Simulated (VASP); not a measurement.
# Zr3MoS2 (an interface model) in VASP: single point with PBEsol+D4

Aim: the single point of Zr3MoS2 (an interface model) with PBEsol+D4.

Everything below comes from runs of VASP 6.6.1. Logs are shortened: lines on timing, memory, paths and dates and some standing lists are left out, and cuts for length are marked.

**1. The cell of the first run**

The cell holds layers of an interface, 6 atoms: a = 3.125 Å, b = 3.125 Å, c = 25.111 Å, α = 90.00°, β = 90.00°, γ = 120.00°.

**2. Single point, PBEsol+D4**

INCAR reads:

```
ALGO     = Normal         # electronic algorithm
DIPOL    = 0.5 0.5 0.514
EDIFF    = 1E-6           # SCF threshold, eV
ENCUT    = 400            # plane-wave cutoff, eV
GGA      = PS             # functional
GGA_COMPAT= False        
IDIPOL   = 3            
ISIF     = 2              # what is computed and relaxed
ISMEAR   = 1              # smearing method
IVDW     = 13             # dispersion correction
LASPH    = True           # aspherical terms in the spheres
LCHARG   = False          # write CHGCAR
LDIPOL   = True         
LREAL    = False          # projectors in reciprocal space
LWAVE    = False          # write WAVECAR
NBANDS   = 40             # bands
NELM     = 120            # most SCF steps
NELMDL   = -8           
PREC     = Accurate       # precision mode
SIGMA    = 0.1            # smearing width, eV
```

KPOINTS reads:

```
k-points
0
Gamma
  8 8 1
```

POSCAR reads:

```
Zr3MoS2
1.0
    3.1251710182      0.0000000000      0.0000000000
   -1.5625855091      2.7064774930      0.0000000000
    0.0000000000      0.0000000000     25.1112758848
Zr S Mo
3 2 1
Direct
    0.3333333333      0.6666666667      0.2787592328
    0.6666666667      0.3333333333      0.3774584928
    0.3333333333      0.6666666667      0.4819726626
    0.3333333333      0.6666666667      0.5863397584
    0.3333333333      0.6666666667      0.7121018236
    1.0000000000      0.0000000000      0.6501512742
```

Potentials or basis: VASP PAW PBE potentials, release 64 (Zr_sv, S, Mo_sv).

The run is started by

```
> cat potpaw_PBE.64/Zr_sv/POTCAR potpaw_PBE.64/S/POTCAR potpaw_PBE.64/Mo_sv/POTCAR > POTCAR
> mpirun -np 1 vasp_std > vasp.out
```

OUTCAR:

```text
EDIFF = 1E-6
   ENCUT = 400
   GGA = PS
   ISIF = 2
   ISMEAR = 1
   IVDW = 13
   LASPH = True
   LREAL = False
   NELM = 120
   NELMDL = -8
   PREC = Accurate

 ion  position               nearest neighbor table
   1  0.333  0.667  0.279-   2 3.07   2 3.07   2 3.07
   2  0.667  0.333  0.377-   1 3.07   1 3.07   1 3.07   3 3.18   3 3.18   3 3.18
   3  0.333  0.667  0.482-   4 2.62   2 3.18   2 3.18   2 3.18
   4  0.333  0.667  0.586-   6 2.41   6 2.41   6 2.41   3 2.62
   5  0.333  0.667  0.712-   6 2.38   6 2.38   6 2.38
   6  0.000  0.000  0.650-   5 2.38   5 2.38   5 2.38   4 2.41   4 2.41   4 2.41

  LATTYP: Found a hexagonal cell.
 ALAT       =     3.1251710182
 C/A-ratio  =     8.0351685519

  Lattice vectors:

 A1 = (   3.1251710182,   0.0000000000,   0.0000000000)
 A2 = (  -1.5625855091,   2.7064774930,   0.0000000000)
 A3 = (   0.0000000000,   0.0000000000,  25.1112758848)

Analysis of symmetry for initial positions (statically):
=====================================================================
 Subroutine PRICEL returns:
 Original cell was already a primitive cell.

 Routine SETGRP: Setting up the symmetry group for a
 hexagonal supercell.

 Subroutine GETGRP returns: Found  6 space group operations
 (whereof  6 operations were pure point group operations)
 out of a pool of 24 trial point group operations.

The static configuration has the point symmetry C_3v.

Analysis of symmetry for dynamics (positions and initial velocities):
=====================================================================
 Subroutine PRICEL returns:
 Original cell was already a primitive cell.

 Routine SETGRP: Setting up the symmetry group for a
 hexagonal supercell.

 Subroutine GETGRP returns: Found  6 space group operations
 (whereof  6 operations were pure point group operations)
 out of a pool of 24 trial point group operations.

The dynamic configuration has the point symmetry C_3v.

 Subroutine INISYM returns: Found  6 space group operations
 (whereof  6 operations are pure point group operations),
 and found     1 'primitive' translations

----------------------------------------------------------------------------------------

                                     Primitive cell

  volume of cell :     212.3963

  direct lattice vectors                    reciprocal lattice vectors
     3.125171018  0.000000000  0.000000000     0.319982489  0.184741976  0.000000000
    -1.562585509  2.706477493  0.000000000     0.000000000  0.369483952  0.000000000
     0.000000000  0.000000000 25.111275885     0.000000000  0.000000000  0.039822748

  length of vectors
     3.125171018  3.125171018 25.111275885     0.369483952  0.369483952  0.039822748

  position of ions in fractional coordinates (direct lattice)
     0.333333333  0.666666667  0.278759233
     0.666666667  0.333333333  0.377458493
     0.333333333  0.666666667  0.481972663
     0.333333333  0.666666667  0.586339758
     0.333333333  0.666666667  0.712101824
     0.000000000  0.000000000  0.650151274

  ion indices of the primitive-cell ions
   primitive index   ion index
                 1           1
                 2           2
                 3           3
                 4           4
                 5           5
                 6           6

----------------------------------------------------------------------------------------

 KPOINTS: k-points

Automatic generation of k-mesh.
 Grid dimensions read from file:
 generate k-points for:    8    8    1

 Generating k-lattice:

  Cartesian coordinates                     Fractional coordinates (reciprocal lattice)
     0.039997811  0.023092747  0.000000000     0.125000000  0.000000000  0.000000000
     0.000000000  0.046185494  0.000000000     0.000000000  0.125000000  0.000000000
     0.000000000  0.000000000  0.039822748     0.000000000  0.000000000  1.000000000

  Length of vectors
     0.046185494  0.046185494  0.039822748

  Shift w.r.t. Gamma in fractional coordinates (k-lattice)
     0.000000000  0.000000000  0.000000000

 Subroutine IBZKPT returns following result:
 ===========================================

 Found     10 irreducible k-points:

 Following reciprocal coordinates:
            Coordinates               Weight
  0.000000  0.000000  0.000000      1.000000
  0.125000  0.000000  0.000000      6.000000
  0.250000  0.000000  0.000000      6.000000
  0.375000 -0.000000  0.000000      6.000000
  0.500000  0.000000  0.000000      3.000000
  0.125000  0.125000  0.000000      6.000000
  0.250000  0.125000  0.000000     12.000000
  0.375000  0.125000  0.000000     12.000000
  0.250000  0.250000  0.000000      6.000000
  0.375000  0.250000  0.000000      6.000000
   k-points           NKPTS =     10   k-points in BZ     NKDIM =     10   number of bands    NBANDS=     40
   number of dos      NEDOS =    301   number of ions     NIONS =      6
   total plane-waves  NPLWV =  67200
   dimension x,y,z NGX =    20 NGY =   20 NGZ =  168
   dimension x,y,z NGXF=    40 NGYF=   40 NGZF=  336
   ions per type =               3   2   1
   NGX,Y,Z   is equivalent  to a cutoff of  10.64, 10.64, 11.12 a.u.
   NGXF,Y,Z  is equivalent  to a cutoff of  21.28, 21.28, 22.24 a.u.
 SYSTEM =  unknown system
   PREC   = accura    normal or accurate (medium, high low for compatibility)
   ISTART =      0    job   : 0-new  1-cont  2-samecut
   ICHARG =      2    charge: 1-file 2-atom 10-const
   ISPIN  =      1    spin polarized calculation?
   LNONCOLLINEAR =      F non collinear calculations
   LSORBIT =      F    spin-orbit coupling
   LASPH  =      T    aspherical Exc in radial PAW
   ENCUT  =  400.0 eV  29.40 Ry    5.42 a.u.   5.10  5.10 40.95*2*pi/ulx,y,z
   NELM   =    120;   NELMIN=  2; NELMDL= -8     # of ELM steps
   EDIFF  = 0.1E-05   stopping-criterion for ELM
   LREAL  =      F    real-space projection
   EDIFFG = 0.1E-04   stopping-criterion for IOM
   NSW    =      0    number of steps for IOM
   IBRION =     -1    ionic relax: 0-MD 1-quasi-New 2-CG
   NFREE  =      0    steps in history (QN), initial steepest desc. (CG)
   ISIF   =      2    stress and relaxation
   ISYM   =      2    0-nonsym 1-usesym 2-fastsym
   POTIM  = 0.5000    time-step for ionic-motion
   TEBEG  =    0.0;   TEEND  =   0.0 temperature during run
   PSTRESS=    0.0 pullay stress
   NELECT =      62.0000    total number of electrons
   NUPDOWN=      -1.0000    fix difference up-down
   EMIN   =  10.00;   EMAX   =-10.00  energy-range for DOS
   EFERMI =   0.00;   METHOD = LEGACY
   ISMEAR =     1;   SIGMA  =   0.10  broadening in eV -4-tet -1-fermi 0-gaus
   EFERMI_NEDOS =   21; number of points for ismear=-14 and -15
   IALGO  =     38    algorithm
   IMIX   =      4    mixing-type and parameters
     AMIX     =   0.40;   BMIX     =  1.00
     AMIX_MAG =   1.60;   BMIX_MAG =  1.00
  volume/ion in A,a.u.               =      35.40       238.89
  Fermi-wavevector in a.u.,A,eV,Ry     =   1.085983  2.052210 16.046157  1.179359
  Thomas-Fermi vector in A             =   2.222109
   LORBIT       =      0    0 simple, 1 ext, 2 COOP (PROOUT), +10 PAW based schemes
   GGA     = PS    functional components
   LHFCALC =     F    Hartree Fock is set to
   AEXX    =    0.0000 exact exchange contribution
   IVDW    =    13    specifies the selected vdW correction
   LEPSILON=     F    determine dielectric tensor
   LRPA    =     F    only Hartree local field effects (RPA)
 non-spin polarized calculation
 Methfessel and Paxton  Order N= 1 SIGMA  =   0.10
  energy-cutoff  :      400.00
  volume of cell :      212.40
 maximum number of plane-waves:      3883
   NGX = 11   NGY = 11   NGZ = 81

 dipolmoment           0.000000      0.000000     -0.013517 electrons x Angstroem

 number of electron      62.0000004 magnetization

 dipolmoment           0.000000      0.000000      0.020189 electrons x Angstroem

 Free energy of the ion-electron system (eV)
  ---------------------------------------------------
  ext. energy  EPLUGINS =         0.00000000
  ---------------------------------------------------
  free energy    TOTEN  =       -49.54819254 eV

  energy without entropy =      -49.55085200  energy(sigma->0) =      -49.54907903

 E-fermi :   2.9296     XC(G=0):  -6.8686

 val. band max:        2.9273170657   @ k =   0.0000   0.0000   0.0000
 cond. band min:       3.0129196327   @ k =   0.2500   0.0000   0.0000
 fundamental gap:      0.0856025669
 Fermi energy:         2.9295855232

 k-point     1 :       0.0000    0.0000    0.0000
  band No.  band energies     occupation
      1     -58.8325      2.00000
      2     -45.6215      2.00000
      3     -45.5271      2.00000
      4     -45.2067      2.00000
      5     -33.0425      2.00000
      6     -32.7889      2.00000
[... 32 lines left out ...]
     39       4.5394     -0.00000
     40       4.9124     -0.00000

 k-point     2 :       0.1250    0.0000    0.0000
  band No.  band energies     occupation
      1     -58.8255      2.00000
      2     -45.6020      2.00000
      3     -45.5083      2.00000
      4     -45.1897      2.00000
      5     -33.0290      2.00000
      6     -32.8572      2.00000
[... 32 lines left out ...]
     39       4.5461     -0.00000
     40       4.9439      0.00000

 k-point     3 :       0.2500    0.0000    0.0000
  band No.  band energies     occupation
      1     -58.8083      2.00000
      2     -45.5544      2.00000
      3     -45.4624      2.00000
      4     -45.1485      2.00000
      5     -33.0198      2.00000
      6     -32.9960      2.00000
[... 251 lines left out ...]
  band No.  band energies     occupation
      1     -58.7840      2.00000
      2     -45.4864      2.00000
      3     -45.3966      2.00000
      4     -45.0897      2.00000
      5     -33.1593      2.00000
      6     -32.9808      2.00000
[... 32 lines left out ...]
     39       5.2052      0.00000
     40       6.1653      0.00000

 k-point    10 :       0.3750    0.2500    0.0000
  band No.  band energies     occupation
      1     -58.7789      2.00000
      2     -45.4722      2.00000
      3     -45.3829      2.00000
      4     -45.0774      2.00000
      5     -33.1645      2.00000
      6     -33.0332      2.00000
[... 32 lines left out ...]
     39       5.3987      0.00000
     40       6.5272      0.00000

------------------------ aborting loop because EDIFF is reached ----------------------------------------

 vacuum level on the upper side and lower side of the slab       (xc-potential included)        -0.225        -0.630

  DFT-D4 for vdW energy calculation

  Edisp (eV):   -0.95858

  FORCE on cell =-STRESS in cart. coord.  units (eV):
  Direction    XX          YY          ZZ          XY          YZ          ZX
  --------------------------------------------------------------------------------------
  -------------------------------------------------------------------------------------
  Total      -1.23220    -1.23220    -0.12827     0.00000     0.00000     0.00000
  in kB      -9.29490    -9.29490    -0.96759     0.00000     0.00000     0.00000
  external pressure =       -6.52 kB  Pullay stress =        0.00 kB

 VOLUME and BASIS-vectors are now :
 -----------------------------------------------------------------------------
  energy-cutoff  :      400.00
  volume of cell :      212.40
      direct lattice vectors                 reciprocal lattice vectors
     3.125171018  0.000000000  0.000000000     0.319982489  0.184741976  0.000000000
    -1.562585509  2.706477493  0.000000000     0.000000000  0.369483952  0.000000000
     0.000000000  0.000000000 25.111275885     0.000000000  0.000000000  0.039822748

 POSITION                                       TOTAL-FORCE (eV/Angst)
 -----------------------------------------------------------------------------------
     -0.00000      1.80432      7.00000        -0.000000      0.000000     -0.006876
      1.56259      0.90216      9.47846        -0.000000      0.000000      0.008393
     -0.00000      1.80432     12.10295        -0.000000      0.000000     -0.018686
     -0.00000      1.80432     14.72374        -0.000000      0.000000     -0.005716
     -0.00000      1.80432     17.88179         0.000000     -0.000000      0.010709
      0.00000      0.00000     16.32613         0.000000      0.000000      0.012176
 -----------------------------------------------------------------------------------
    total drift:                               -0.000000     -0.000000      0.003060

  FREE ENERGIE OF THE ION-ELECTRON SYSTEM (eV)
  ---------------------------------------------------
  free  energy   TOTEN  =       -50.5067755694 eV

  energy  without entropy=      -50.5094350239  energy(sigma->0) =      -50.50766205

 vacuum level on the upper side and lower side of the slab         7.362         6.952
```

It took 2.8 min on 1 thread of Intel Xeon (Emerald Rapids), shared host; peak memory 0.28 GiB.

Results:

| Property | Result |
| --- | --- |
| Free energy | -50.5068 eV |
| Largest force | 0.019 eV/Å |
| Band gap on the k mesh | zero (bands 31 and 32 overlap by 1.19 eV) |
| Dispersion energy per atom | -0.160 eV |

Forces in eV/Å, atoms in the order of the input:
```
Zr   0.000  0.000 -0.007
Zr   0.000  0.000  0.008
Zr   0.000  0.000 -0.019
S    0.000  0.000 -0.006
S    0.000  0.000  0.011
Mo   0.000  0.000  0.012
```

Caveat: the PAW data sets were made with another functional, which shifts forces and pressure a little.

The gap in the log of VASP goes by the Fermi energy; the results here count the filled bands.